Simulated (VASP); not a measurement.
# Ta2Ag (Fm-3m) in VASP: notebook

Ta2Ag is run at these levels: PBE; tasks: single point, relaxation of cell and atoms.

Program: VASP 6.6.1. These are calculated values, not measurements. Logs are shortened: lines on timing, memory, paths and dates and some standing lists are left out, and cuts for length are marked.

**1. The cell of the first run**

It takes space group Fm-3m (No. 225, cubic). The conventional cell has a = 6.601 Å, b = 6.601 Å, c = 6.601 Å, α = 90.00°, β = 90.00°, γ = 90.00°. Within 3.8 Å of Ta (site symmetry -43m) lie 4 Ag at 2.86 Å and 6 Ta at 3.30 Å. Ag (site symmetry m-3m) has 8 Ta at 2.86 Å within 3.8 Å.

The cell was generated, and may not be a known phase.

**2. Single point, PBE**

INCAR reads:

```
PREC = Accurate
ENCUT = 500
EDIFF = 1E-6
ISMEAR = 0
SIGMA = 0.1
LREAL = F
LASPH = T
NELM = 120
ALGO = Normal
ISIF = 2
LWAVE = F
LCHARG = T
GGA = PE
LELF = T
LVHAR = T
NBANDS = 24
GGA_COMPAT = F
```

KPOINTS reads:

```
regular mesh
0
Gamma
  4 4 4
```

POSCAR reads:

```
Ta2Ag
1.0
    0.0000000000      3.3003318500      3.3003318500
    3.3003318500      0.0000000000      3.3003318500
    3.3003318500      3.3003318500      0.0000000000
Ta Ag
2 1
Direct
    0.7500000000      0.7500000000      0.7500000000
    0.2500000000      0.2500000000      0.2500000000
    0.0000000000      0.0000000000      0.0000000000
```

Potentials or basis: VASP PAW PBE potentials, release 64 (Ta_pv, Ag).

Launch:

```
cat potpaw_PBE.64/Ta_pv/POTCAR potpaw_PBE.64/Ag/POTCAR > POTCAR
mpirun -np 1 vasp_std > vasp.out
```

OUTCAR:

```text
PREC = Accurate
   ENCUT = 500
   EDIFF = 1E-6
   ISMEAR = 0
   LREAL = F
   LASPH = T
   NELM = 120
   ISIF = 2
   GGA = PE

 ion  position               nearest neighbor table
   1  0.750  0.750  0.750-   3 2.86   3 2.86   3 2.86   3 2.86   2 3.30   2 3.30   2 3.30   2 3.30
                             2 3.30   2 3.30
   2  0.250  0.250  0.250-   3 2.86   3 2.86   3 2.86   3 2.86   1 3.30   1 3.30   1 3.30   1 3.30
                             1 3.30   1 3.30
   3  0.000  0.000  0.000-   1 2.86   1 2.86   1 2.86   1 2.86   2 2.86   2 2.86   2 2.86   2 2.86

  LATTYP: Found a face centered cubic cell.
 ALAT       =     6.6006637000

  Lattice vectors:

 A1 = (   0.0000000000,   3.3003318500,   3.3003318500)
 A2 = (   3.3003318500,   0.0000000000,   3.3003318500)
 A3 = (   3.3003318500,   3.3003318500,   0.0000000000)

Analysis of symmetry for initial positions (statically):
=====================================================================
 Subroutine PRICEL returns:
 Original cell was already a primitive cell.

 Routine SETGRP: Setting up the symmetry group for a
 face centered cubic supercell.

 Subroutine GETGRP returns: Found 48 space group operations
 (whereof 48 operations were pure point group operations)
 out of a pool of 48 trial point group operations.

The static configuration has the point symmetry O_h .

Analysis of symmetry for dynamics (positions and initial velocities):
=====================================================================
 Subroutine PRICEL returns:
 Original cell was already a primitive cell.

 Routine SETGRP: Setting up the symmetry group for a
 face centered cubic supercell.

 Subroutine GETGRP returns: Found 48 space group operations
 (whereof 48 operations were pure point group operations)
 out of a pool of 48 trial point group operations.

The dynamic configuration has the point symmetry O_h .

 Subroutine INISYM returns: Found 48 space group operations
 (whereof 48 operations are pure point group operations),
 and found     1 'primitive' translations

----------------------------------------------------------------------------------------

                                     Primitive cell

  volume of cell :      71.8957

[... 67 lines left out ...]
   ISPIN  =      1    spin polarized calculation?
   LNONCOLLINEAR =      F non collinear calculations
   LSORBIT =      F    spin-orbit coupling
   LASPH  =      T    aspherical Exc in radial PAW
   ENCUT  =  500.0 eV  36.75 Ry    6.06 a.u.   8.51  8.51  8.51*2*pi/ulx,y,z
   NELM   =    120;   NELMIN=  2; NELMDL= -5     # of ELM steps
   EDIFF  = 0.1E-05   stopping-criterion for ELM
   LREAL  =      F    real-space projection
   EDIFFG = 0.1E-04   stopping-criterion for IOM
   NSW    =      0    number of steps for IOM
   IBRION =     -1    ionic relax: 0-MD 1-quasi-New 2-CG
   NFREE  =      0    steps in history (QN), initial steepest desc. (CG)
   ISIF   =      2    stress and relaxation
   ISYM   =      2    0-nonsym 1-usesym 2-fastsym
   POTIM  = 0.5000    time-step for ionic-motion
   TEBEG  =    0.0;   TEEND  =   0.0 temperature during run
   PSTRESS=    0.0 pullay stress
   NELECT =      33.0000    total number of electrons
   NUPDOWN=      -1.0000    fix difference up-down
   EMIN   =  10.00;   EMAX   =-10.00  energy-range for DOS
   EFERMI =   0.00;   METHOD = LEGACY
   ISMEAR =     0;   SIGMA  =   0.10  broadening in eV -4-tet -1-fermi 0-gaus
   EFERMI_NEDOS =   21; number of points for ismear=-14 and -15
   IALGO  =     38    algorithm
   IMIX   =      4    mixing-type and parameters
     AMIX     =   0.40;   BMIX     =  1.00
     AMIX_MAG =   1.60;   BMIX_MAG =  1.00
  volume/ion in A,a.u.               =      23.97       161.73
  Fermi-wavevector in a.u.,A,eV,Ry     =   1.262831  2.386404 21.697781  1.594742
  Thomas-Fermi vector in A             =   2.396219
   LORBIT       =      0    0 simple, 1 ext, 2 COOP (PROOUT), +10 PAW based schemes
   GGA     = PE    functional components
   LHFCALC =     F    Hartree Fock is set to
   AEXX    =    0.0000 exact exchange contribution
   IVDW    =     0    specifies the selected vdW correction
   LEPSILON=     F    determine dielectric tensor
   LRPA    =     F    only Hartree local field effects (RPA)
 non-spin polarized calculation
 Gauss-broadening in eV      SIGMA  =   0.10
  energy-cutoff  :      500.00
  volume of cell :       71.90
 maximum number of plane-waves:      1850
 NGX is ok and might be reduce to    36

 number of electron      33.0000005 magnetization

 Free energy of the ion-electron system (eV)
  ---------------------------------------------------
  ext. energy  EPLUGINS =         0.00000000
  ---------------------------------------------------
  free energy    TOTEN  =       -22.53431069 eV

  energy without entropy =      -22.51395858  energy(sigma->0) =      -22.52413463

 E-fermi :   4.1854     XC(G=0): -10.8560

 val. band max:        4.1625981236   @ k =   0.5000   0.2500   0.0000
 cond. band min:       4.4961357720   @ k =  -0.2500   0.2500   0.0000
 fundamental gap:      0.3335376484
 Fermi energy:         4.1854305740

 k-point     1 :       0.0000    0.0000    0.0000
  band No.  band energies     occupation
      1     -30.8339      2.00000
      2     -30.8339      2.00000
      3     -30.8339      2.00000
      4     -30.6835      2.00000
      5     -30.6835      2.00000
      6     -30.6835      2.00000
[... 205 lines left out ...]
     23       6.9287      0.00000
     24       8.5727      0.00000

------------------------ aborting loop because EDIFF is reached ----------------------------------------

  FORCE on cell =-STRESS in cart. coord.  units (eV):
  Direction    XX          YY          ZZ          XY          YZ          ZX
  --------------------------------------------------------------------------------------
  -------------------------------------------------------------------------------------
  Total       -7.0806629     -7.0806629     -7.0806629     -0.0000000      0.0000000     -0.0000000
  in kB     -157.7907981   -157.7907981   -157.7907981     -0.0000000      0.0000000     -0.0000000
  external PRESSURE =    -157.7907981 kB  Pullay stress =       0.0000000 kB

 VOLUME and BASIS-vectors are now :
 -----------------------------------------------------------------------------
  energy-cutoff  :      500.00
  volume of cell :       71.90
      direct lattice vectors                 reciprocal lattice vectors
     0.000000000  3.300331850  3.300331850    -0.151499917  0.151499917  0.151499917
     3.300331850  0.000000000  3.300331850     0.151499917 -0.151499917  0.151499917
     3.300331850  3.300331850  0.000000000     0.151499917  0.151499917 -0.151499917

 POSITION                                       TOTAL-FORCE (eV/Angst)
 -----------------------------------------------------------------------------------
      4.95050      4.95050      4.95050        -0.000000      0.000000     -0.000000
      1.65017      1.65017      1.65017        -0.000000     -0.000000     -0.000000
      0.00000      0.00000      0.00000         0.000000     -0.000000      0.000000
 -----------------------------------------------------------------------------------
    total drift:                                0.000000      0.000000      0.000000

  FREE ENERGIE OF THE ION-ELECTRON SYSTEM (eV)
  ---------------------------------------------------
  free  energy   TOTEN  =       -22.5343106886 eV

  energy  without entropy=      -22.5139585772  energy(sigma->0) =      -22.52413463
```

Wall time 32 s (1 thread of Intel Xeon (Emerald Rapids), shared host); peak memory 0.2 GiB.

Results:

* Free energy: -22.5343 eV
* Pressure: -15.8 GPa
* Band gap on the k mesh: zero (an odd number of electrons rules out a gap without spin polarisation)

Caveat: the k points lie up to 0.41 Å⁻¹ apart, too coarse for converged energies and pressures of a metal; spin-orbit coupling is left out, which moves the levels of the heavy elements.

**3. Relaxation of cell and atoms, PBE**

This run uses another cell than the first one, of 20.70 Å³/atom.

INCAR reads:

```
PREC = Accurate ; ENCUT = 500
EDIFF = 1E-7 ; ISMEAR = 0
SIGMA = 0.1 ; LREAL = False
LASPH = True ; NELM = 120
ALGO = Normal ; ISIF = 3
LWAVE = False ; LCHARG = False
GGA = PE ; IBRION = 2
NSW = 90 ; EDIFFG = -0.04
GGA_COMPAT = False ; NELMIN = 4
```

KPOINTS reads:

```
regular mesh
0
Gamma
  6 6 6
```

POSCAR reads:

```
Ta2Ag
1.0
    0.0000000000      3.1432927504      3.1432927504
    3.1432927504      0.0000000000      3.1432927504
    3.1432927504      3.1432927504      0.0000000000
Ta Ag
2 1
Direct
    0.7500000000      0.7500000000      0.7500000000
    0.2500000000      0.2500000000      0.2500000000
    0.0000000000      0.0000000000      0.0000000000
```

Potentials or basis: VASP PAW PBE potentials, release 64 (Ta_pv, Ag).

Launch:

```
cat potpaw_PBE.64/Ta_pv/POTCAR potpaw_PBE.64/Ag/POTCAR > POTCAR
mpirun -np 1 vasp_std > vasp.out
```

Run time: 23 s. Hardware: 1 thread of Intel Xeon 8481C, shared host; peak memory 0.18 GiB.

The run converged. Its results:

- Free energy: -23.0049 eV
- Pressure after relaxing: -0.1 GPa
- Band gap on the k mesh: zero (an odd number of electrons rules out a gap without spin polarisation)

Final structure:
```yaml
crystal:
  lattice:
    - [0.00000, 3.14329, 3.14329]
    - [3.14329, 0.00000, 3.14329]
    - [3.14329, 3.14329, 0.00000]
  atoms:
    - { symbol: Ta, position: [0.75000, 0.75000, 0.75000] }
    - { symbol: Ta, position: [0.25000, 0.25000, 0.25000] }
    - { symbol: Ag, position: [0.00000, 0.00000, 0.00000] }
```

Levels at points of the mesh, in eV from the Fermi level:
| k point | band 15 | band 16 | band 17 | band 18 | band 19 | band 20 |
| --- | --- | --- | --- | --- | --- | --- |
| (0.00, 0.00, 0.00) | -2.12 | -0.69 | -0.69 | 3.67 | 3.67 | 3.67 |
| (0.50, 0.00, 0.00) | -0.86 | 0.60 | 0.60 | 0.81 | 0.97 | 0.97 |
| (0.50, 0.50, 0.00) | -0.37 | -0.26 | 0.73 | 0.73 | 1.94 | 1.94 |

Caveat: the relaxation stopped at its first step, so nothing moved; spin-orbit coupling is left out, which moves the levels of the heavy elements.

The gap in the log of VASP goes by the Fermi energy; the results here count the filled bands.